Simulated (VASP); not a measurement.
# In3Se in VASP: further runs

Runs on In3Se. Level: PBEsol. Tasks: single point.

Everything below comes from runs of VASP 6.6.1. Logs are shortened: lines on timing, memory, paths and dates and some standing lists are left out, and cuts for length are marked.

### Step 1. The cell of the first run

It takes space group Pm-3m (No. 221, cubic). Conventional cell: a = 4.804 Å, b = 4.804 Å, c = 4.804 Å, α = 90.00°, β = 90.00°, γ = 90.00°. In (site symmetry 4/mmm) has 8 In at 3.40 Å and 4 Se at 3.40 Å within 4.5 Å. Se (site symmetry m-3m) has 12 In at 3.40 Å within 4.5 Å.

### Step 2. Single point, PBEsol

INCAR reads:

```
ALGO     = Normal         # electronic algorithm
EDIFF    = 1E-6           # SCF threshold, eV
ENCUT    = 520            # plane-wave cutoff, eV
GGA      = PS             # functional
ISIF     = 2              # what is computed and relaxed
ISMEAR   = 0              # smearing method
LASPH    = T              # aspherical terms in the spheres
LCHARG   = F              # write CHGCAR
LREAL    = F              # projectors in reciprocal space
LWAVE    = F              # write WAVECAR
NBANDS   = 30             # bands
NELM     = 100            # most SCF steps
PREC     = Accurate       # precision mode
SIGMA    = 0.1            # smearing width, eV
```

KPOINTS reads:

```
k-points
0
Gamma
  12 12 12
```

POSCAR reads:

```
In3Se
1.0
    4.8037580000      0.0000000000      0.0000000000
    0.0000000000      4.8037580000      0.0000000000
    0.0000000000      0.0000000000      4.8037580000
In Se
3 1
Direct
    0.0000000000      0.5000000000      0.5000000000
    0.5000000000      0.0000000000      0.5000000000
    0.5000000000      0.5000000000      0.0000000000
    0.0000000000      0.0000000000      0.0000000000
```

Potentials or basis: VASP PAW PBE potentials, release 64 (In_d, Se).

The run is started by

```console
$ cat potpaw_PBE.64/In_d/POTCAR potpaw_PBE.64/Se/POTCAR > POTCAR
$ mpirun -np 1 vasp_std > vasp.out
```

OUTCAR:

```text
EDIFF = 1E-6
   ENCUT = 520
   GGA = PS
   ISIF = 2
   ISMEAR = 0
   LASPH = T
   LREAL = F
   NELM = 100
   PREC = Accurate

 ion  position               nearest neighbor table
   1  0.000  0.500  0.500-   2 3.40   3 3.40   4 3.40   3 3.40   4 3.40   2 3.40   4 3.40   4 3.40
                             2 3.40   3 3.40   3 3.40   2 3.40
   2  0.500  0.000  0.500-   1 3.40   3 3.40   4 3.40   3 3.40   4 3.40   1 3.40   3 3.40   3 3.40
                             1 3.40   4 3.40   4 3.40   1 3.40
   3  0.500  0.500  0.000-   1 3.40   2 3.40   4 3.40   1 3.40   2 3.40   2 3.40   4 3.40   2 3.40
                             1 3.40   4 3.40   1 3.40   4 3.40
   4  0.000  0.000  0.000-   1 3.40   2 3.40   3 3.40   1 3.40   2 3.40   1 3.40   3 3.40   1 3.40
                             2 3.40   3 3.40   2 3.40   3 3.40

  LATTYP: Found a simple cubic cell.
 ALAT       =     4.8037580000

  Lattice vectors:

 A1 = (   4.8037580000,   0.0000000000,   0.0000000000)
 A2 = (   0.0000000000,   4.8037580000,   0.0000000000)
 A3 = (   0.0000000000,   0.0000000000,   4.8037580000)

Analysis of symmetry for initial positions (statically):
=====================================================================
 Subroutine PRICEL returns:
 Original cell was already a primitive cell.

 Routine SETGRP: Setting up the symmetry group for a
 simple cubic supercell.

 Subroutine GETGRP returns: Found 48 space group operations
[... 9 lines left out ...]

 Routine SETGRP: Setting up the symmetry group for a
 simple cubic supercell.

 Subroutine GETGRP returns: Found 48 space group operations
[... 11 lines left out ...]
                                     Primitive cell

  volume of cell :     110.8520

  direct lattice vectors                    reciprocal lattice vectors
     4.803758000  0.000000000  0.000000000     0.208170353  0.000000000  0.000000000
     0.000000000  4.803758000  0.000000000     0.000000000  0.208170353  0.000000000
     0.000000000  0.000000000  4.803758000     0.000000000  0.000000000  0.208170353

  length of vectors
     4.803758000  4.803758000  4.803758000     0.208170353  0.208170353  0.208170353

  position of ions in fractional coordinates (direct lattice)
     0.000000000  0.500000000  0.500000000
     0.500000000  0.000000000  0.500000000
     0.500000000  0.500000000  0.000000000
     0.000000000  0.000000000  0.000000000

  ion indices of the primitive-cell ions
   primitive index   ion index
                 1           1
                 2           2
                 3           3
                 4           4

----------------------------------------------------------------------------------------

 KPOINTS: k-points

Automatic generation of k-mesh.
 Grid dimensions read from file:
 generate k-points for:   12   12   12

 Generating k-lattice:

  Cartesian coordinates                     Fractional coordinates (reciprocal lattice)
     0.017347529  0.000000000  0.000000000     0.083333333  0.000000000  0.000000000
     0.000000000  0.017347529  0.000000000     0.000000000  0.083333333  0.000000000
     0.000000000  0.000000000  0.017347529     0.000000000  0.000000000  0.083333333

  Length of vectors
     0.017347529  0.017347529  0.017347529

  Shift w.r.t. Gamma in fractional coordinates (k-lattice)
     0.000000000  0.000000000  0.000000000

 Subroutine IBZKPT returns following result:
 ===========================================

 Found     84 irreducible k-points:

 Following reciprocal coordinates:
            Coordinates               Weight
  0.000000  0.000000  0.000000      1.000000
  0.083333  0.000000  0.000000      6.000000
  0.166667  0.000000  0.000000      6.000000
  0.250000  0.000000  0.000000      6.000000
  0.333333  0.000000  0.000000      6.000000
  0.416667  0.000000  0.000000      6.000000
[... 16 lines left out ...]
  0.333333  0.333333  0.000000     12.000000
  0.416667  0.333333  0.000000     24.000000
 [... further k-points ...]
   k-points           NKPTS =     84   k-points in BZ     NKDIM =     84   number of bands    NBANDS=     30
   number of dos      NEDOS =    301   number of ions     NIONS =      4
   total plane-waves  NPLWV =  46656
   dimension x,y,z NGX =    36 NGY =   36 NGZ =   36
   dimension x,y,z NGXF=    72 NGYF=   72 NGZF=   72
   ions per type =               3   1
   NGX,Y,Z   is equivalent  to a cutoff of  12.46, 12.46, 12.46 a.u.
   NGXF,Y,Z  is equivalent  to a cutoff of  24.92, 24.92, 24.92 a.u.
 SYSTEM =  unknown system
   PREC   = accura    normal or accurate (medium, high low for compatibility)
   ISTART =      0    job   : 0-new  1-cont  2-samecut
   ICHARG =      2    charge: 1-file 2-atom 10-const
   ISPIN  =      1    spin polarized calculation?
   LNONCOLLINEAR =      F non collinear calculations
   LSORBIT =      F    spin-orbit coupling
   LASPH  =      T    aspherical Exc in radial PAW
   ENCUT  =  520.0 eV  38.22 Ry    6.18 a.u.   8.93  8.93  8.93*2*pi/ulx,y,z
   NELM   =    100;   NELMIN=  2; NELMDL= -5     # of ELM steps
   EDIFF  = 0.1E-05   stopping-criterion for ELM
   LREAL  =      F    real-space projection
   EDIFFG = 0.1E-04   stopping-criterion for IOM
   NSW    =      0    number of steps for IOM
   IBRION =     -1    ionic relax: 0-MD 1-quasi-New 2-CG
   NFREE  =      0    steps in history (QN), initial steepest desc. (CG)
   ISIF   =      2    stress and relaxation
   ISYM   =      2    0-nonsym 1-usesym 2-fastsym
   POTIM  = 0.5000    time-step for ionic-motion
   TEBEG  =    0.0;   TEEND  =   0.0 temperature during run
   PSTRESS=    0.0 pullay stress
   NELECT =      45.0000    total number of electrons
   NUPDOWN=      -1.0000    fix difference up-down
   EMIN   =  10.00;   EMAX   =-10.00  energy-range for DOS
   EFERMI =   0.00;   METHOD = LEGACY
   ISMEAR =     0;   SIGMA  =   0.10  broadening in eV -4-tet -1-fermi 0-gaus
   EFERMI_NEDOS =   21; number of points for ismear=-14 and -15
   IALGO  =     38    algorithm
   IMIX   =      4    mixing-type and parameters
     AMIX     =   0.40;   BMIX     =  1.00
     AMIX_MAG =   1.60;   BMIX_MAG =  1.00
  volume/ion in A,a.u.               =      27.71       187.02
  Fermi-wavevector in a.u.,A,eV,Ry     =   1.212173  2.290675 19.991897  1.469363
  Thomas-Fermi vector in A             =   2.347665
   LORBIT       =      0    0 simple, 1 ext, 2 COOP (PROOUT), +10 PAW based schemes
   GGA     = PS    functional components
   LHFCALC =     F    Hartree Fock is set to
   AEXX    =    0.0000 exact exchange contribution
   IVDW    =     0    specifies the selected vdW correction
   LEPSILON=     F    determine dielectric tensor
   LRPA    =     F    only Hartree local field effects (RPA)
 non-spin polarized calculation
 Gauss-broadening in eV      SIGMA  =   0.10
  energy-cutoff  :      520.00
  volume of cell :      110.85
 maximum number of plane-waves:      3016
 NGX is ok and might be reduce to    36
   NGX = 17   NGY = 17   NGZ = 17

 number of electron      45.0000024 magnetization

 Free energy of the ion-electron system (eV)
  ---------------------------------------------------
  ext. energy  EPLUGINS =         0.00000000
  ---------------------------------------------------
  free energy    TOTEN  =       -13.15772989 eV

  energy without entropy =      -13.15101086  energy(sigma->0) =      -13.15437038

 E-fermi :   5.7564     XC(G=0):  -9.9010

 val. band max:        5.7411277288   @ k =   0.5000   0.0833   0.0000
 cond. band min:       5.7790556517   @ k =   0.4167   0.3333   0.0833
 fundamental gap:      0.0379279229
 Fermi energy:         5.7563990798

 k-point     1 :       0.0000    0.0000    0.0000
  band No.  band energies     occupation
      1      -8.8974      2.00000
      2      -8.8912      2.00000
      3      -8.8912      2.00000
      4      -8.8912      2.00000
      5      -8.7699      2.00000
      6      -8.7699      2.00000
[... 22 lines left out ...]
     29      11.0410      0.00000
     30      12.6093      0.00000

 k-point     2 :       0.0833    0.0000    0.0000
  band No.  band energies     occupation
      1      -8.8914      2.00000
      2      -8.8900      2.00000
      3      -8.8849      2.00000
      4      -8.8849      2.00000
      5      -8.7691      2.00000
      6      -8.7658      2.00000
[... 22 lines left out ...]
     29      11.2350      0.00000
     30      12.6571      0.00000

 k-point     3 :       0.1667    0.0000    0.0000
  band No.  band energies     occupation
      1      -8.8869      2.00000
      2      -8.8741      2.00000
      3      -8.8666      2.00000
      4      -8.8666      2.00000
      5      -8.7669      2.00000
      6      -8.7539      2.00000
[... 22 lines left out ...]
     29      11.7167      0.00000
     30      12.7536      0.00000

 k-point     4 :       0.2500    0.0000    0.0000
  band No.  band energies     occupation
      1      -8.8826      2.00000
      2      -8.8477      2.00000
      3      -8.8370      2.00000
      4      -8.8370      2.00000
      5      -8.7636      2.00000
      6      -8.7357      2.00000
[... 22 lines left out ...]
     29      12.2928      0.00000
     30      12.3500      0.00000

 k-point     5 :       0.3333    0.0000    0.0000
  band No.  band energies     occupation
      1      -8.8780      2.00000
      2      -8.8163      2.00000
      3      -8.7984      2.00000
      4      -8.7984      2.00000
      5      -8.7592      2.00000
      6      -8.7137      2.00000
[... 22 lines left out ...]
     29      11.6064      0.00000
     30      12.2025      0.00000
[... 526 lines left out ...]
     29       9.9793      0.00000
     30      10.8797      0.00000

 k-point    22 :       0.5000    0.2500    0.0000
  band No.  band energies     occupation
      1      -8.8250      2.00000
      2      -8.7779      2.00000
      3      -8.7660      2.00000
      4      -8.7238      2.00000
      5      -8.7203      2.00000
      6      -8.6888      2.00000
[... 22 lines left out ...]
     29       9.7615      0.00000
     30      11.8293      0.00000

 k-point    23 :       0.3333    0.3333    0.0000
  band No.  band energies     occupation
      1      -8.8112      2.00000
      2      -8.8101      2.00000
      3      -8.7635      2.00000
      4      -8.7486      2.00000
      5      -8.7363      2.00000
      6      -8.7043      2.00000
[... 22 lines left out ...]
     29      10.0043      0.00000
     30      10.4798      0.00000

 k-point    24 :       0.4167    0.3333    0.0000
  band No.  band energies     occupation
      1      -8.7980      2.00000
      2      -8.7965      2.00000
      3      -8.7616      2.00000
      4      -8.7336      2.00000
      5      -8.7137      2.00000
      6      -8.7089      2.00000
[... 22 lines left out ...]
     29      10.0498      0.00000
     30      11.3731      0.00000

 [... further k-points ...]
[... 5 lines left out ...]
  --------------------------------------------------------------------------------------
  -------------------------------------------------------------------------------------
  Total       -2.0769503     -2.0769503     -2.0769503     -0.0000000     -0.0000000      0.0000000
  in kB      -30.0187995    -30.0187995    -30.0187995     -0.0000000     -0.0000000      0.0000000
  external PRESSURE =     -30.0187995 kB  Pullay stress =       0.0000000 kB

 VOLUME and BASIS-vectors are now :
 -----------------------------------------------------------------------------
  energy-cutoff  :      520.00
  volume of cell :      110.85
      direct lattice vectors                 reciprocal lattice vectors
     4.803758000  0.000000000  0.000000000     0.208170353  0.000000000  0.000000000
     0.000000000  4.803758000  0.000000000     0.000000000  0.208170353  0.000000000
     0.000000000  0.000000000  4.803758000     0.000000000  0.000000000  0.208170353

 POSITION                                       TOTAL-FORCE (eV/Angst)
 -----------------------------------------------------------------------------------
      0.00000      2.40188      2.40188         0.000000      0.000000      0.000000
      2.40188      0.00000      2.40188         0.000000      0.000000      0.000000
      2.40188      2.40188      0.00000         0.000000      0.000000      0.000000
      0.00000      0.00000      0.00000         0.000000      0.000000      0.000000
 -----------------------------------------------------------------------------------
    total drift:                                0.000000      0.000000      0.000000

  FREE ENERGIE OF THE ION-ELECTRON SYSTEM (eV)
  ---------------------------------------------------
  free  energy   TOTEN  =       -13.1577298922 eV

  energy  without entropy=      -13.1510108591  energy(sigma->0) =      -13.15437038
```

Run time: 2.6 min. Hardware: 1 thread of Intel Xeon Platinum 8488C (Sapphire Rapids), shared host; peak memory 0.35 GiB.

Results:

```
Free energy : -13.1577 eV
Pressure    : -3.0 GPa
```

Caveat: the PAW data sets were made with another functional, which shifts forces and pressure a little; spin-orbit coupling is left out, which moves the levels of the heavy elements.

### Step 3. Single point, PBEsol (atoms moved at random and the cell strained at random)

INCAR reads:

```
PREC = Accurate ; ENCUT = 520
EDIFF = 1E-6 ; ISMEAR = 0
SIGMA = 0.1 ; LREAL = False
LASPH = True ; NELM = 80
ALGO = Normal ; ISIF = 2
LWAVE = False ; LCHARG = True
GGA = PS ; LELF = True
LVHAR = True ; NBANDS = 30
```

KPOINTS reads:

```
Automatic mesh
0
Gamma
  6 6 6
```

POSCAR reads:

```
In3Se
1.0
    4.7937309883     -0.0010392344      0.0035528640
   -0.0010392344      4.8027233654     -0.0167690621
    0.0035528640     -0.0167690621      4.7742928897
In Se
3 1
Direct
   -0.0016971394      0.5059387232      0.4904018631
    0.4916757581     -0.0037270354      0.4923255439
    0.4998088013      0.4980509728     -0.0035194149
   -0.0060098120     -0.0035348163     -0.0103759147
```

Potentials or basis: VASP PAW PBE potentials, release 64 (In_d, Se).

The run is started by

```console
$ cat potpaw_PBE.64/In_d/POTCAR potpaw_PBE.64/Se/POTCAR > POTCAR
$ mpirun -np 1 vasp_std > vasp.out
```

Run time: 5.5 min. Hardware: 1 thread of Intel Xeon Platinum 8488C (Sapphire Rapids), shared host; peak memory 0.41 GiB.

The run converged. Its results:

```yaml
Free_energy: -13.1710 eV
Pressure: -2.7 GPa
Largest_force: 0.071 eV/Å
```

Forces in eV/Å, atoms in the order of the input:
```
In  -0.021 -0.038  0.028
In   0.019  0.063  0.025
In   0.007 -0.027 -0.044
Se  -0.005  0.002 -0.009
```

Levels at points of the mesh, in eV from the Fermi level:
```
           k point  band 20  band 21  band 22  band 23  band 24  band 25
(0.00, 0.00, 0.00)    -3.34    -2.33    -2.27     1.02     1.06     1.11
(0.50, 0.00, 0.00)    -2.51    -1.74    -1.11    -0.23    -0.15     1.28
(0.00, 0.50, 0.00)    -2.52    -1.73    -1.11    -0.21    -0.17     1.30
(0.50, 0.50, 0.00)    -2.02    -0.96    -0.73    -0.72     1.36     1.70
(0.00, 0.00, 0.50)    -2.53    -1.76    -1.12    -0.20    -0.19     1.26
(0.50, 0.00, 0.50)    -2.04    -0.98    -0.78    -0.77     1.28     1.64
(0.00, 0.50, 0.50)    -2.03    -0.97    -0.78    -0.75     1.31     1.59
(0.50, 0.50, 0.50)    -4.28    -4.26    -4.22    -3.29     2.91     2.95
```

Caveat: the cell differs from its parent crystal (atoms moved at random and the cell strained at random); the PAW data sets were made with another functional, which shifts forces and pressure a little; spin-orbit coupling is left out, which moves the levels of the heavy elements.

[end of part 1 of 2]
